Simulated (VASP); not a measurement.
Wanted: the native input for a VASP 6.6.1 run.

* Task: single point
* Functional: PBE
* Potentials or basis: VASP PAW PBE potentials, release 64 (Ta_pv, Ge_d, W_sv)
* Cutoff: 500 eV
* k mesh: 3 × 3 × 5
* Occupations: gaussian, width 0.2 eV
* Spin: no spin polarisation
* Dipole correction: no
* Further INCAR settings: ALGO = Normal; EDIFF = 1e-06; NBANDS = 50

The structure of TaGe3W2 lies in POSCAR:

```
TaGe3W2
1.0
    5.2640410874     -0.0000000025      0.0000000000
   -2.6320205415      4.5587933095      0.0000000000
    0.0000000000      0.0000000000      4.2689572325
Ta Ge W
1 3 2
Direct
    0.0000000000      0.0000000000      0.0000000000
    0.5000000000      0.0000000000      0.5000000000
    0.5000000000      0.5000000000      0.5000000000
    0.0000000000      0.5000000000      0.5000000000
    0.3333333333      0.6666666667      0.0000000000
    0.6666666667      0.3333333333      0.0000000000
```

The cell was generated, and may not be a known phase.

One way to write it, as run:

INCAR

```
PREC = Accurate
ENCUT = 500
EDIFF = 1E-6
ISMEAR = 0
SIGMA = 0.2
LREAL = False
LASPH = True
NELM = 120
ALGO = Normal
ISIF = 2
LWAVE = False
LCHARG = False
GGA = PE
NBANDS = 50
GGA_COMPAT = False
```

KPOINTS

```
regular mesh
0
Gamma
  3 3 5
```

Potentials or basis: VASP PAW PBE potentials, release 64 (Ta_pv, Ge_d, W_sv).

Launch:

```bash
$ cat potpaw_PBE.64/Ta_pv/POTCAR potpaw_PBE.64/Ge_d/POTCAR potpaw_PBE.64/W_sv/POTCAR > POTCAR
$ mpirun -np 1 vasp_std > vasp.out
```

Results of the run:

```json
{
  "Pressure": "0.2 GPa",
  "Band gap on the k mesh": "zero (an odd number of electrons rules out a gap without spin polarisation)"
}
```

Caveat: the k points lie up to 0.46 Å⁻¹ apart, too coarse for converged energies and pressures of a metal; spin-orbit coupling is left out, which moves the levels of the heavy elements; an odd number of electrons without spin polarisation forces a metal; a magnetic or distorted state may lie lower.

Wall time 79 s on 1 thread of Intel Xeon 8481C (shared host), peak memory 0.23 GiB.
